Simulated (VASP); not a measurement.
# Cr (P6_3/mmc) in VASP: further runs, part 2 of 2

VASP 6.6.1. The steps go on from the part before.

## 3. Single point, LDA

This run uses another cell than the first one, of 11.15 Å³/atom, 1.042 times its volume.

INCAR reads:

```
SYSTEM = Cr
ALGO = Normal
EDIFF = 1E-6
ENCUT = 520
ISIF = 2
ISMEAR = -1
LASPH = .TRUE.
LCHARG = .FALSE.
LREAL = .FALSE.
LWAVE = .FALSE.
NBANDS = 32
NELM = 80
PREC = Accurate
SIGMA = 0.1
```

KPOINTS reads:

```
k-points
0
G
  19 19 5
  0 0 0
```

POSCAR reads:

```
Cr
1.0
    2.4489174545      0.0000000000      0.0000000000
   -1.2244587272      2.1208247273      0.0000000000
    0.0000000000      0.0000000000      8.5889280305
Cr
4
Direct
    1.0000000000      1.0000000000      1.0000000000
    0.0000000000      0.0000000000      0.5000000000
    0.3333333333      0.6666666667      0.2500000000
    0.6666666667      0.3333333333      0.7500000000
```

Potentials or basis: VASP PAW LDA potentials, release 64 (Cr_pv).

Command:

```bash
$ cat potpaw_LDA.64/Cr_pv/POTCAR > POTCAR
$ mpirun -np 1 vasp_std > vasp.out
```

OUTCAR:

```text
SYSTEM = Cr
   EDIFF = 1E-6
   ENCUT = 520
   ISIF = 2
   ISMEAR = -1
   LASPH = .TRUE.
   LREAL = .FALSE.
   NELM = 80
   PREC = Accurate

 ion  position               nearest neighbor table
   1  0.000  0.000  0.000-   3 2.57   4 2.57   3 2.57   4 2.57   4 2.57   3 2.57
   2  0.000  0.000  0.500-   3 2.57   4 2.57   3 2.57   4 2.57   4 2.57   3 2.57
   3  0.333  0.667  0.250-   1 2.57   2 2.57   1 2.57   2 2.57   1 2.57   2 2.57
   4  0.667  0.333  0.750-   1 2.57   2 2.57   1 2.57   2 2.57   1 2.57   2 2.57

  LATTYP: Found a hexagonal cell.
 ALAT       =     2.4489174545
 C/A-ratio  =     3.5072346006

  Lattice vectors:

 A1 = (   2.4489174545,   0.0000000000,   0.0000000000)
 A2 = (  -1.2244587272,   2.1208247273,   0.0000000000)
 A3 = (   0.0000000000,   0.0000000000,   8.5889280305)

Analysis of symmetry for initial positions (statically):
=====================================================================
 Subroutine PRICEL returns:
 Original cell was already a primitive cell.

 Routine SETGRP: Setting up the symmetry group for a
 hexagonal supercell.

 Subroutine GETGRP returns: Found 24 space group operations
[... 169 lines left out ...]

 E-fermi :  11.1015     XC(G=0): -14.1892

 val. band max:       11.0972287952   @ k =   0.0526   0.0526   0.0000
 cond. band min:      11.1053009653   @ k =   0.0526   0.0526   0.4000
 fundamental gap:      0.0080721701
 Fermi energy:        11.1015101146

 k-point     1 :       0.0000    0.0000    0.0000
  band No.  band energies     occupation
      1     -31.8421      2.00000
      2     -31.4053      2.00000
      3     -31.3971      2.00000
      4     -30.9416      2.00000
      5     -30.8394      2.00000
      6     -30.8394      2.00000
[... 829 lines left out ...]
     31      13.7819      0.00000
     32      13.8223      0.00000

 [... further k-points ...]

------------------------ aborting loop because EDIFF is reached ----------------------------------------

  FORCE on cell =-STRESS in cart. coord.  units (eV):
  Direction    XX          YY          ZZ          XY          YZ          ZX
  --------------------------------------------------------------------------------------
  -------------------------------------------------------------------------------------
  Total        0.0354243      0.0354243      0.0153107      0.0000000     -0.0000000      0.0000000
  in kB        1.2723115      1.2723115      0.5499068      0.0000000     -0.0000000      0.0000000
  external PRESSURE =       1.0315100 kB  Pullay stress =       0.0000000 kB

 VOLUME and BASIS-vectors are now :
 -----------------------------------------------------------------------------
  energy-cutoff  :      520.00
  volume of cell :       44.61
      direct lattice vectors                 reciprocal lattice vectors
     2.448917455  0.000000000  0.000000000     0.408343694  0.235757342  0.000000000
    -1.224458727  2.120824727  0.000000000     0.000000000  0.471514683  0.000000000
     0.000000000  0.000000000  8.588928030     0.000000000  0.000000000  0.116428965

 POSITION                                       TOTAL-FORCE (eV/Angst)
 -----------------------------------------------------------------------------------
      0.00000      0.00000      0.00000        -0.000000      0.000000     -0.000000
      0.00000      0.00000      4.29446        -0.000000      0.000000     -0.000000
     -0.00000      1.41388      2.14723         0.000000     -0.000000      0.000000
      1.22446      0.70694      6.44170        -0.000000      0.000000      0.000000
 -----------------------------------------------------------------------------------
    total drift:                                0.000000     -0.000000      0.000000

  FREE ENERGIE OF THE ION-ELECTRON SYSTEM (eV)
  ---------------------------------------------------
  free  energy   TOTEN  =       -40.9749807678 eV

  energy  without entropy=      -40.7672813727  energy(sigma->0) =      -40.87113107
```

Wall time 70 s (1 thread of Intel Xeon 6975P-C (Granite Rapids), shared host); peak memory 0.22 GiB.

Results:

```yaml
Free_energy: -40.9750 eV
Pressure: 0.1 GPa
Band_gap_on_the_k_mesh: zero (band 24 reaches 12.07 eV, above the bottom of band 25 at 10.71 eV)
```

Caveat: the run has no spin polarisation. Spin polarisation is off, so any magnetic state and its effect on volume and gap are missing.

## 4. Single point, LDA, collinear spin, antiferromagnetic start (volume scaled by 1.12)

INCAR reads:

```
PREC = Accurate ; ENCUT = 520
EDIFF = 1E-6 ; ISMEAR = -1
SIGMA = 0.05 ; LREAL = F
LASPH = T ; NELM = 150
ALGO = Normal ; ISIF = 2
LWAVE = F ; LCHARG = T
ISPIN = 2 ; MAGMOM = 1.5 1.5 -1.5 -1.5
LORBIT = 11 ; LMAXMIX = 4
GGA = CA ; LELF = T
LVHAR = T ; NBANDS = 36
```

KPOINTS reads:

```
Automatic mesh
0
Gamma
  17 17 4
```

POSCAR reads:

```
Cr
1.0
    2.5384684924      0.0000000000      0.0000000000
   -1.2692342462      2.1983782012      0.0000000000
    0.0000000000      0.0000000000      8.9453188841
Cr
4
Direct
    0.0000000000      1.0000000000      0.0000000000
    0.0000000000      1.0000000000      0.5000000000
    0.3333333333      0.6666666667      0.2500000000
    0.6666666667      0.3333333333      0.7500000000
```

Command:

```bash
$ cat potpaw_LDA.64/Cr_pv/POTCAR > POTCAR
$ mpirun -np 1 vasp_std > vasp.out
```

Run time: 6.1 min. Hardware: 1 thread of Intel Xeon Platinum 8259CL at 2.50GHz (Skylake/Cascade Lake), shared host; peak memory 0.32 GiB.

It converged, with:

* Free energy: -40.4475 eV
* Pressure: -24.7 GPa
* Band gap on the k mesh: zero (filled and empty bands overlap)
* Net moment: 0.00 μB per cell
* Valence electrons inside the program's atomic spheres: Cr 10.93

Stress tensor (GPa, compression positive):
```
-25.47   0.00   0.00
  0.00 -25.47   0.00
  0.00   0.00 -23.26
```

Levels at points of the mesh, in eV from the Fermi level:
Spin up:
```
           k point  band 22  band 23  band 24  band 25  band 26  band 27
(0.00, 0.00, 0.00)    -0.33    -0.33    -0.17    -0.17    -0.07    -0.07
(0.00, 0.00, 0.50)    -0.34    -0.34    -0.34    -0.16    -0.16    -0.16
```
Spin down:
```tsv
k point	band 21	band 22	band 23	band 24	band 25	band 26	band 27	band 28
(0.00, 0.00, 0.00)	-0.41	-0.32	-0.32	-0.17	-0.17	-0.07	-0.07	-0.02
(0.00, 0.00, 0.50)	-0.34	-0.34	-0.34	-0.34	-0.16	-0.16	-0.16	-0.16
```

Caveat: the cell differs from its parent crystal (volume scaled by 1.12); the starting moments collapsed, and a magnetic state may lie lower.

## 5. Single point, LDA, collinear spin, antiferromagnetic start (volume scaled by 0.88)

INCAR reads:

```
SYSTEM = Cr
PREC = Accurate
ENCUT = 520
EDIFF = 1E-6
ISMEAR = -1
SIGMA = 0.05
LREAL = .False.
LASPH = .True.
NELM = 150
ALGO = Normal
ISIF = 2
LWAVE = .False.
LCHARG = .False.
ISPIN = 2
MAGMOM = 1.5 1.5 -1.5 -1.5
LORBIT = 11
LMAXMIX = 4
GGA = CA
NBANDS = 36
```

KPOINTS reads:

```
Automatic mesh
0
Gamma
  17 17 4
  0 0 0
```

POSCAR reads:

```
Cr
1.0
    2.3423942527      0.0000000000      0.0000000000
   -1.1711971263      2.0285729285      0.0000000000
    0.0000000000      0.0000000000      8.2543721164
Cr
4
Direct
    0.0000000000      1.0000000000      0.0000000000
    0.0000000000      1.0000000000      0.5000000000
    0.3333333333      0.6666666667      0.2500000000
    0.6666666667      0.3333333333      0.7500000000
```

Command:

```bash
$ cat potpaw_LDA.64/Cr_pv/POTCAR > POTCAR
$ mpirun -np 1 vasp_std > vasp.out
```

Run time: 6.3 min. Hardware: 1 thread of Oxide Virtual Turin-like, shared host; peak memory 0.25 GiB.

Results (log left out):

```
Free energy                                           : -40.2064 eV
Pressure                                              : 46.1 GPa
Band gap on the k mesh                                : zero (filled and empty bands overlap)
Net moment                                            : 0.00 μB per cell
Valence electrons inside the program's atomic spheres : Cr 11.49
```

Stress tensor (GPa, compression positive):
```
47.75  0.00  0.00
 0.00 47.75  0.00
 0.00  0.00 42.66
```

Levels at points of the mesh, in eV from the Fermi level:
Spin up:
```csv
k point,band 21,band 22,band 23,band 24,band 25,band 26,band 27,band 28
"(0.00, 0.00, 0.00)",-0.68,-0.56,-0.56,-0.33,-0.33,-0.19,-0.19,0.42
"(0.00, 0.00, 0.50)",-0.58,-0.58,-0.58,-0.58,-0.32,-0.32,-0.32,-0.32
```
Spin down:
| k point | band 21 | band 22 | band 23 | band 24 | band 25 | band 26 | band 27 | band 28 |
| --- | --- | --- | --- | --- | --- | --- | --- | --- |
| (0.00, 0.00, 0.00) | -0.68 | -0.56 | -0.56 | -0.33 | -0.33 | -0.19 | -0.19 | 0.42 |
| (0.00, 0.00, 0.50) | -0.58 | -0.58 | -0.58 | -0.58 | -0.32 | -0.32 | -0.32 | -0.32 |

Caveat: the cell differs from its parent crystal (volume scaled by 0.88); the starting moments collapsed, and a magnetic state may lie lower.
